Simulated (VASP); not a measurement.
A run of VASP 6.6.1 is set up as follows.

INCAR

```
SYSTEM = Sr
  PREC = Accurate
  ENCUT = 520
  EDIFF = 1E-7
  ISMEAR = 0
  SIGMA = 0.15
  LREAL = .FALSE.
  LASPH = .TRUE.
  NELM = 80
  ALGO = Fast
  ISIF = 2
  LWAVE = .FALSE.
  LCHARG = .FALSE.
  NBANDS = 11
```

File KPOINTS:

```
regular mesh
0
G
  14 14 14
  0 0 0
```

The input POSCAR:

```
Sr
1.0
   -2.4613750000      2.4613750000      2.4977500000
    2.4613750000     -2.4613750000      2.4977500000
    2.4613750000      2.4613750000     -2.4977500000
Sr
1
Direct
    0.0000000000      0.0000000000      0.0000000000
```

Potentials or basis: VASP PAW LDA potentials, release 64 (Sr_sv).

The run is started by

```console
$ cat potpaw_LDA.64/Sr_sv/POTCAR > POTCAR
$ mpirun -np 1 vasp_std > vasp.out
```

Question: Predict the band gap on the k mesh.

Answer: Zero (bands 5 and 6 overlap by 0.27 eV).

Question: Estimate the pressure.

Answer: -2.2 GPa.

Caveat: the cell differs from its parent crystal (strain +0.015 along x and y, +0.030 along z).

The LDA single point behind this took 1.7 min (wall time) on one MPI rank of Intel Xeon Platinum 8488C (Sapphire Rapids). The host was shared with other jobs, which can slow a run.
